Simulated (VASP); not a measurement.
# TiCl2 in VASP: a series of runs

The runs below take TiCl2 through single point, with PBE.

Program: VASP 6.6.1. These are calculated values, not measurements. Logs are shortened: lines on timing, memory, paths and dates and some standing lists are left out, and cuts for length are marked.

### 1 The cell of the first run

The cell holds a sheet with vacuum, 3 atoms: a = 3.277 Å, b = 3.277 Å, c = 29.738 Å, α = 90.00°, β = 90.00°, γ = 120.00°.

The cell was built from a structure type or drawn by symmetry, and may not be a known phase.

### 2 Single point, PBE

INCAR

```
SYSTEM = TiCl2
ALGO = Normal ; DIPOL = 0.5 0.5 0.286
EDIFF = 1E-6 ; ENCUT = 520
GGA = PE ; IDIPOL = 3
ISIF = 2 ; ISMEAR = 0
LASPH = .TRUE. ; LCHARG = .FALSE.
LDIPOL = .TRUE. ; LREAL = .FALSE.
LWAVE = .FALSE. ; NBANDS = 20
NELM = 60 ; PREC = Accurate
SIGMA = 0.02
```

KPOINTS

```
k-points
0
G
  9 9 1
  0 0 0
```

POSCAR

```
TiCl2
1.0
    3.2774855749     -0.0000002847      0.0000000000
   -1.6387425409      2.8383859107      0.0000000000
    0.0000000000      0.0000000000     29.7377532000
Ti Cl
1 2
Direct
    0.0000000000      0.0000000000      0.2858319505
    0.6666666667      0.3333333333      0.2326158869
    0.6666666667      0.3333333333      0.3390480141
```

Potentials or basis: VASP PAW PBE potentials, release 64 (Ti_sv, Cl).

Started as:

```
$ cat potpaw_PBE.64/Ti_sv/POTCAR potpaw_PBE.64/Cl/POTCAR > POTCAR
$ mpirun -np 1 vasp_std > vasp.out
```

OUTCAR:

```text
SYSTEM = TiCl2
   EDIFF = 1E-6
   ENCUT = 520
   GGA = PE
   ISIF = 2
   ISMEAR = 0
   LASPH = .TRUE.
   LREAL = .FALSE.
   NELM = 60
   PREC = Accurate

 ion  position               nearest neighbor table
   1  0.000  0.000  0.286-   2 2.47   3 2.47   2 2.47   3 2.47   2 2.47   3 2.47
   2  0.667  0.333  0.233-   1 2.47   1 2.47   1 2.47
   3  0.667  0.333  0.339-   1 2.47   1 2.47   1 2.47

  LATTYP: Found a hexagonal cell.
 ALAT       =     3.2774855749
 C/A-ratio  =     9.0733437327

  Lattice vectors:

 A1 = (   3.2774855749,  -0.0000002847,   0.0000000000)
 A2 = (  -1.6387425409,   2.8383859107,   0.0000000000)
 A3 = (   0.0000000000,   0.0000000000,  29.7377532000)

Analysis of symmetry for initial positions (statically):
=====================================================================
 Subroutine PRICEL returns:
 Original cell was already a primitive cell.

 Routine SETGRP: Setting up the symmetry group for a
 hexagonal supercell.

 Subroutine GETGRP returns: Found 12 space group operations
 (whereof  6 operations were pure point group operations)
 out of a pool of 24 trial point group operations.

The static configuration has the point symmetry C_3v.
 The point group associated with its full space group is D_3h.

Analysis of symmetry for dynamics (positions and initial velocities):
=====================================================================
 Subroutine PRICEL returns:
 Original cell was already a primitive cell.

 Routine SETGRP: Setting up the symmetry group for a
 hexagonal supercell.

 Subroutine GETGRP returns: Found 12 space group operations
 (whereof  6 operations were pure point group operations)
 out of a pool of 24 trial point group operations.

The dynamic configuration has the point symmetry C_3v.
 The point group associated with its full space group is D_3h.

 Subroutine INISYM returns: Found 12 space group operations
 (whereof  6 operations are pure point group operations),
 and found     1 'primitive' translations

----------------------------------------------------------------------------------------

                                     Primitive cell

  volume of cell :     276.6434

  direct lattice vectors                    reciprocal lattice vectors
     3.277485575 -0.000000285  0.000000000     0.305111961  0.176156437  0.000000000
    -1.638742541  2.838385911  0.000000000     0.000000031  0.352312928  0.000000000
     0.000000000  0.000000000 29.737753200     0.000000000  0.000000000  0.033627288

  length of vectors
     3.277485575  3.277485575 29.737753200     0.352312928  0.352312928  0.033627288

  position of ions in fractional coordinates (direct lattice)
     0.000000000  0.000000000  0.285831950
     0.666666667  0.333333333  0.232615887
     0.666666667  0.333333333  0.339048014

  ion indices of the primitive-cell ions
   primitive index   ion index
                 1           1
                 2           2
                 3           3

----------------------------------------------------------------------------------------

 KPOINTS: k-points

Automatic generation of k-mesh.
 Grid dimensions read from file:
 generate k-points for:    9    9    1

 Generating k-lattice:

  Cartesian coordinates                     Fractional coordinates (reciprocal lattice)
     0.033901329  0.019572937  0.000000000     0.111111111  0.000000000  0.000000000
     0.000000003  0.039145881  0.000000000    -0.000000000  0.111111111  0.000000000
     0.000000000  0.000000000  0.033627288     0.000000000  0.000000000  1.000000000

  Length of vectors
     0.039145881  0.039145881  0.033627288

  Shift w.r.t. Gamma in fractional coordinates (k-lattice)
     0.000000000  0.000000000  0.000000000

 Subroutine IBZKPT returns following result:
 ===========================================

 Found     12 irreducible k-points:

 Following reciprocal coordinates:
            Coordinates               Weight
  0.000000  0.000000  0.000000      1.000000
  0.111111  0.000000  0.000000      6.000000
  0.222222  0.000000  0.000000      6.000000
  0.333333  0.000000  0.000000      6.000000
  0.444444  0.000000  0.000000      6.000000
  0.111111  0.111111  0.000000      6.000000
  0.222222  0.111111  0.000000     12.000000
  0.333333  0.111111  0.000000     12.000000
  0.444444  0.111111  0.000000      6.000000
  0.222222  0.222222  0.000000      6.000000
  0.333333  0.222222  0.000000     12.000000
  0.333333  0.333333  0.000000      2.000000
   k-points           NKPTS =     12   k-points in BZ     NKDIM =     12   number of bands    NBANDS=     20
   number of dos      NEDOS =    301   number of ions     NIONS =      3
   total plane-waves  NPLWV = 129024
   dimension x,y,z NGX =    24 NGY =   24 NGZ =  224
   dimension x,y,z NGXF=    48 NGYF=   48 NGZF=  448
   ions per type =               1   2
   NGX,Y,Z   is equivalent  to a cutoff of  12.17, 12.17, 12.52 a.u.
   NGXF,Y,Z  is equivalent  to a cutoff of  24.35, 24.35, 25.04 a.u.
 SYSTEM =  TiCl2
   PREC   = accura    normal or accurate (medium, high low for compatibility)
   ISTART =      0    job   : 0-new  1-cont  2-samecut
   ICHARG =      2    charge: 1-file 2-atom 10-const
   ISPIN  =      1    spin polarized calculation?
   LNONCOLLINEAR =      F non collinear calculations
   LSORBIT =      F    spin-orbit coupling
   LASPH  =      T    aspherical Exc in radial PAW
   ENCUT  =  520.0 eV  38.22 Ry    6.18 a.u.   6.09  6.09 55.29*2*pi/ulx,y,z
   NELM   =     60;   NELMIN=  2; NELMDL= -5     # of ELM steps
   EDIFF  = 0.1E-05   stopping-criterion for ELM
   LREAL  =      F    real-space projection
   EDIFFG = 0.1E-04   stopping-criterion for IOM
   NSW    =      0    number of steps for IOM
   IBRION =     -1    ionic relax: 0-MD 1-quasi-New 2-CG
   NFREE  =      0    steps in history (QN), initial steepest desc. (CG)
   ISIF   =      2    stress and relaxation
   ISYM   =      2    0-nonsym 1-usesym 2-fastsym
   POTIM  = 0.5000    time-step for ionic-motion
   TEBEG  =    0.0;   TEEND  =   0.0 temperature during run
   PSTRESS=    0.0 pullay stress
   NELECT =      26.0000    total number of electrons
   NUPDOWN=      -1.0000    fix difference up-down
   EMIN   =  10.00;   EMAX   =-10.00  energy-range for DOS
   EFERMI =   0.00;   METHOD = LEGACY
   ISMEAR =     0;   SIGMA  =   0.02  broadening in eV -4-tet -1-fermi 0-gaus
   EFERMI_NEDOS =   21; number of points for ismear=-14 and -15
   IALGO  =     38    algorithm
   IMIX   =      4    mixing-type and parameters
     AMIX     =   0.40;   BMIX     =  1.00
     AMIX_MAG =   1.60;   BMIX_MAG =  1.00
  volume/ion in A,a.u.               =      92.21       622.29
  Fermi-wavevector in a.u.,A,eV,Ry     =   0.744319  1.406559  7.537776  0.554011
  Thomas-Fermi vector in A             =   1.839643
   LORBIT       =      0    0 simple, 1 ext, 2 COOP (PROOUT), +10 PAW based schemes
   GGA     = PE    functional components
   LHFCALC =     F    Hartree Fock is set to
   AEXX    =    0.0000 exact exchange contribution
   IVDW    =     0    specifies the selected vdW correction
   LEPSILON=     F    determine dielectric tensor
   LRPA    =     F    only Hartree local field effects (RPA)
 non-spin polarized calculation
 Gauss-broadening in eV      SIGMA  =   0.02
  energy-cutoff  :      520.00
  volume of cell :      276.64
 maximum number of plane-waves:      7496
   NGX = 13   NGY = 13   NGZ =111

 dipolmoment           0.000000      0.000000      0.000000 electrons x Angstroem

 number of electron      25.9999994 magnetization

 dipolmoment           0.000000      0.000000     -0.000000 electrons x Angstroem

 Free energy of the ion-electron system (eV)
  ---------------------------------------------------
  ext. energy  EPLUGINS =         0.00000000
  ---------------------------------------------------
  free energy    TOTEN  =       -16.06654111 eV

  energy without entropy =      -16.06654111  energy(sigma->0) =      -16.06654111

 E-fermi :  -1.9032     XC(G=0):  -2.4006

 val. band max:       -2.0434772228   @ k =   0.3333   0.3333   0.0000
 cond. band min:      -1.1112777562   @ k =   0.1111   0.1111   0.0000
 fundamental gap:      0.9321994665
 Fermi energy:        -1.9032161214

 k-point     1 :       0.0000    0.0000    0.0000
  band No.  band energies     occupation
      1     -59.5824      2.00000
      2     -35.9567      2.00000
      3     -35.7455      2.00000
      4     -35.7455      2.00000
      5     -19.8670      2.00000
      6     -19.2537      2.00000
[... 12 lines left out ...]
     19       1.7900      0.00000
     20       2.1043      0.00000

 k-point     2 :       0.1111    0.0000    0.0000
  band No.  band energies     occupation
      1     -59.5800      2.00000
      2     -35.9516      2.00000
      3     -35.7683      2.00000
      4     -35.7505      2.00000
      5     -19.7662      2.00000
      6     -19.1938      2.00000
[... 12 lines left out ...]
     19       2.0354      0.00000
     20       2.3875      0.00000

 k-point     3 :       0.2222    0.0000    0.0000
  band No.  band energies     occupation
      1     -59.5741      2.00000
      2     -35.9386      2.00000
      3     -35.8258      2.00000
      4     -35.7633      2.00000
      5     -19.4987      2.00000
      6     -19.0345      2.00000
[... 12 lines left out ...]
     19       2.6998      0.00000
     20       3.1267      0.00000

 k-point     4 :       0.3333    0.0000    0.0000
  band No.  band energies     occupation
      1     -59.5672      2.00000
      2     -35.9239      2.00000
      3     -35.8903      2.00000
      4     -35.7778      2.00000
      5     -19.1689      2.00000
      6     -18.8381      2.00000
[... 153 lines left out ...]
 k-point    11 :       0.3333    0.2222    0.0000
  band No.  band energies     occupation
      1     -59.5608      2.00000
      2     -35.9100      2.00000
      3     -35.9092      2.00000
      4     -35.8331      2.00000
      5     -18.8384      2.00000
      6     -18.6358      2.00000
[... 12 lines left out ...]
     19       4.7011      0.00000
     20       5.3825      0.00000

 k-point    12 :       0.3333    0.3333    0.0000
  band No.  band energies     occupation
      1     -59.5596      2.00000
      2     -35.9075      2.00000
      3     -35.8921      2.00000
      4     -35.8640      2.00000
      5     -18.7762      2.00000
      6     -18.5962      2.00000
[... 12 lines left out ...]
     19       4.2808      0.00000
     20       6.0678      0.00000

------------------------ aborting loop because EDIFF is reached ----------------------------------------

 vacuum level on the upper side and lower side of the slab       (xc-potential included)        -0.007        -0.007

  FORCE on cell =-STRESS in cart. coord.  units (eV):
  Direction    XX          YY          ZZ          XY          YZ          ZX
  --------------------------------------------------------------------------------------
  -------------------------------------------------------------------------------------
  Total       -0.0100393     -0.0100393      0.0210487      0.0000000      0.0000000      0.0000000
  in kB       -0.0581423     -0.0581423      0.1219034      0.0000000      0.0000000      0.0000000
  external PRESSURE =       0.0018729 kB  Pullay stress =       0.0000000 kB

 VOLUME and BASIS-vectors are now :
 -----------------------------------------------------------------------------
  energy-cutoff  :      520.00
  volume of cell :      276.64
      direct lattice vectors                 reciprocal lattice vectors
     3.277485575 -0.000000285  0.000000000     0.305111961  0.176156437  0.000000000
    -1.638742541  2.838385911  0.000000000     0.000000031  0.352312928  0.000000000
     0.000000000  0.000000000 29.737753200     0.000000000  0.000000000  0.033627288

 POSITION                                       TOTAL-FORCE (eV/Angst)
 -----------------------------------------------------------------------------------
      0.00000      0.00000      8.50000        -0.000000      0.000000      0.000000
      1.63874      0.94613      6.91747        -0.000000     -0.000000     -0.016484
      1.63874      0.94613     10.08253         0.000000     -0.000000      0.016484
 -----------------------------------------------------------------------------------
    total drift:                               -0.000000      0.000000     -0.000058

  FREE ENERGIE OF THE ION-ELECTRON SYSTEM (eV)
  ---------------------------------------------------
  free  energy   TOTEN  =       -16.0665411136 eV

  energy  without entropy=      -16.0665411136  energy(sigma->0) =      -16.06654111

 vacuum level on the upper side and lower side of the slab         2.192         2.192
```

It took 59 s on 1 thread of Intel Xeon 6975P-C (Granite Rapids), shared host; peak memory 0.35 GiB.

What came out:

```
Free energy            : -16.0665 eV
Largest force          : 0.016 eV/Å
Band gap on the k mesh : 0.93 eV (least direct gap 1.20 eV)
```

Forces in eV/Å, atoms in the order of the input:
```
Ti   0.000  0.000  0.000
Cl   0.000  0.000 -0.016
Cl   0.000  0.000  0.016
```

### 3 Single point, PBE

INCAR

```
SYSTEM = TiCl2
ALGO = Normal ; DIPOL = 0.5 0.5 0.286
EDIFF = 1E-6 ; ENCUT = 520
GGA = PE ; IDIPOL = 3
ISIF = 2 ; ISMEAR = 0
LASPH = .True. ; LCHARG = .True.
LDIPOL = .True. ; LELF = .True.
LREAL = .False. ; LVACPOTAV = .True.
LVHAR = .True. ; LWAVE = .False.
NBANDS = 20 ; NELM = 60
PREC = Accurate ; SIGMA = 0.02
```

KPOINTS

```
k-points
0
Gamma
  9 9 1
  0 0 0
```

POSCAR

```
TiCl2
1.0
    3.2744797618     -0.0000002844      0.0000000000
   -1.6372396346      2.8357828001      0.0000000000
    0.0000000000      0.0000000000     29.7377532000
Ti Cl
1 2
Direct
    0.0000000000      0.0000000000      0.2858319505
    0.6666666667      0.3333333333      0.2324556779
    0.6666666667      0.3333333333      0.3392082231
```

Potentials or basis: VASP PAW PBE potentials, release 64 (Ti_sv, Cl).

Started as:

```
$ cat potpaw_PBE.64/Ti_sv/POTCAR potpaw_PBE.64/Cl/POTCAR > POTCAR
$ mpirun -np 1 vasp_std > vasp.out
```

OUTCAR:

```text
SYSTEM = TiCl2
   EDIFF = 1E-6
   ENCUT = 520
   GGA = PE
   ISIF = 2
   ISMEAR = 0
   LASPH = .True.
   LREAL = .False.
   NELM = 60
   PREC = Accurate

 ion  position               nearest neighbor table
   1  0.000  0.000  0.286-   2 2.47   3 2.47   2 2.47   3 2.47   2 2.47   3 2.47
   2  0.667  0.333  0.232-   1 2.47   1 2.47   1 2.47
   3  0.667  0.333  0.339-   1 2.47   1 2.47   1 2.47

  LATTYP: Found a hexagonal cell.
 ALAT       =     3.2744797618
 C/A-ratio  =     9.0816726208

  Lattice vectors:

 A1 = (   3.2744797618,  -0.0000002844,   0.0000000000)
 A2 = (  -1.6372396346,   2.8357828001,   0.0000000000)
 A3 = (   0.0000000000,   0.0000000000,  29.7377532000)

Analysis of symmetry for initial positions (statically):
=====================================================================
 Subroutine PRICEL returns:
 Original cell was already a primitive cell.

 Routine SETGRP: Setting up the symmetry group for a
 hexagonal supercell.

 Subroutine GETGRP returns: Found 12 space group operations
[... 156 lines left out ...]
  free energy    TOTEN  =       -16.06645429 eV

  energy without entropy =      -16.06645429  energy(sigma->0) =      -16.06645429

 E-fermi :  -1.8947     XC(G=0):  -2.4045

 val. band max:       -2.0412615229   @ k =   0.3333   0.3333   0.0000
 cond. band min:      -1.1214458383   @ k =   0.1111   0.1111   0.0000
 fundamental gap:      0.9198156846
 Fermi energy:        -1.8947235331

 k-point     1 :       0.0000    0.0000    0.0000
  band No.  band energies     occupation
      1     -59.5844      2.00000
      2     -35.9588      2.00000
      3     -35.7456      2.00000
      4     -35.7456      2.00000
      5     -19.8581      2.00000
      6     -19.2529      2.00000
[... 265 lines left out ...]
     19       4.2763      0.00000
     20       6.0778      0.00000

------------------------ aborting loop because EDIFF is reached ----------------------------------------

  FORCE on cell =-STRESS in cart. coord.  units (eV):
  Direction    XX          YY          ZZ          XY          YZ          ZX
  --------------------------------------------------------------------------------------
  -------------------------------------------------------------------------------------
  Total        0.0070106      0.0070106     -0.1051099      0.0000000      0.0000000     -0.0000000
  in kB        0.0406765      0.0406765     -0.6098612      0.0000000      0.0000000     -0.0000000
  external PRESSURE =      -0.1761694 kB  Pullay stress =       0.0000000 kB

 VOLUME and BASIS-vectors are now :
 -----------------------------------------------------------------------------
  energy-cutoff  :      520.00
  volume of cell :      276.14
      direct lattice vectors                 reciprocal lattice vectors
     3.274479762 -0.000000284  0.000000000     0.305392039  0.176318140  0.000000000
    -1.637239635  2.835782800  0.000000000     0.000000031  0.352636334  0.000000000
     0.000000000  0.000000000 29.737753200     0.000000000  0.000000000  0.033627288

 POSITION                                       TOTAL-FORCE (eV/Angst)
 -----------------------------------------------------------------------------------
      0.00000      0.00000      8.50000        -0.000000      0.000000      0.000000
      1.63724      0.94526      6.91271         0.000000     -0.000000      0.023174
      1.63724      0.94526     10.08729         0.000000     -0.000000     -0.023174
 -----------------------------------------------------------------------------------
    total drift:                               -0.000000      0.000000     -0.000049

  FREE ENERGIE OF THE ION-ELECTRON SYSTEM (eV)
  ---------------------------------------------------
  free  energy   TOTEN  =       -16.0664542891 eV

  energy  without entropy=      -16.0664542891  energy(sigma->0) =      -16.06645429

 vacuum level on the upper side and lower side of the slab         2.202         2.202
```

stdout:

```text
POSCAR found type information on POSCAR TiCl
 POSCAR found :  2 types and       3 ions
 scaLAPACK will be used
 LDA part: xc-table for (Slater+PW92), standard interpolation
 POSCAR, INCAR and KPOINTS ok, starting setup
 FFT: planning ... GRIDC
 FFT: planning ... GRID_SOFT
 FFT: planning ... GRID
 WAVECAR not read
 entering main loop
 -----------------------------------------------------------------------------
|                                                                             |
|           W    W    AA    RRRRR   N    N  II  N    N   GGGG   !!!           |
|           W    W   A  A   R    R  NN   N  II  NN   N  G    G  !!!           |
|           W    W  A    A  R    R  N N  N  II  N N  N  G       !!!           |
|           W WW W  AAAAAA  RRRRR   N  N N  II  N  N N  G  GGG   !            |
|           WW  WW  A    A  R   R   N   NN  II  N   NN  G    G                |
|           W    W  A    A  R    R  N    N  II  N    N   GGGG   !!!           |
|                                                                             |
|     Did not find any points to average over, which means that no vacuum     |
|     field-free region was found. Please increase the size of  your cell     |
|     in the dimension of the dipole correction to obtain accurate            |
|     workfunction values.                                                    |
|                                                                             |
 -----------------------------------------------------------------------------
```

Run time: 93 s. Hardware: 1 thread of Intel Xeon 6975P-C (Granite Rapids), shared host; peak memory 0.34 GiB.

Results:

| Item | Value |
| --- | --- |
| Free energy | -16.0665 eV |
| Largest force | 0.023 eV/Å |
| Band gap on the k mesh | 0.92 eV (least direct gap 1.21 eV) |

Forces on the atoms (eV/Å):
```
Ti   0.000  0.000  0.000
Cl   0.000  0.000  0.023
Cl   0.000  0.000 -0.023
```
